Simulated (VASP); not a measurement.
## Ge2Bi2S: single point with PBE

The system is Ge2Bi2S.

```
CELL_PARAMETERS angstrom
3.51860 -3.81239 0.00000
3.51860 3.81239 0.00000
0.00000 0.00000 4.82523
ATOMIC_POSITIONS crystal
Ge 0.68344 0.31656 0.50000
Ge 0.31656 0.68344 0.50000
Bi 0.00000 0.50000 0.00000
Bi 0.50000 0.00000 0.00000
S 0.00000 0.00000 0.50000
```

The cell was generated, and may not be a known phase.

```
Program             : VASP 6.6.1
Task                : single point
Functional          : PBE
Potentials or basis : VASP PAW PBE potentials, release 64 (Ge_d, Bi_d, S)
Cutoff              : 500 eV
k mesh              : 3 × 3 × 2
Occupations         : gaussian, width 0.15 eV
Spin                : no spin polarisation
```

```json
{"Pressure": "0.1 GPa", "Largest force": "0.019 eV/Å", "Band gap on the k mesh": "zero (bands 32 and 33 overlap by 1.42 eV)"}
```

Forces on the atoms (eV/Å):
```
Ge   0.000 -0.019  0.000
Ge   0.000  0.019  0.000
Bi   0.000  0.000  0.000
Bi   0.000  0.000  0.000
S    0.000  0.000  0.000
```

Stress tensor (GPa, compression positive):
```
 0.43  0.00  0.00
 0.00  0.27  0.00
 0.00  0.00 -0.53
```

Levels at points of the mesh, in eV from the Fermi level:
| k point | band 28 | band 29 | band 30 | band 31 | band 32 | band 33 | band 34 | band 35 | band 36 | band 37 |
| --- | --- | --- | --- | --- | --- | --- | --- | --- | --- | --- |
| (0.00, 0.00, 0.00) | -2.85 | -1.01 | -0.86 | -0.79 | -0.53 | 0.06 | 0.25 | 0.50 | 1.24 | 2.65 |
| (0.00, 0.00, 0.50) | -2.55 | -2.31 | -2.12 | -1.69 | -0.96 | 0.85 | 0.94 | 1.05 | 1.83 | 2.40 |

Wall time 54 s on 1 thread of Intel Xeon 8481C, with other jobs on the host, peak memory 0.24 GiB.

Caveat: the k points lie up to 0.65 Å⁻¹ apart, too coarse for converged energies and pressures of a metal; spin-orbit coupling is left out, which moves the levels of the heavy elements.
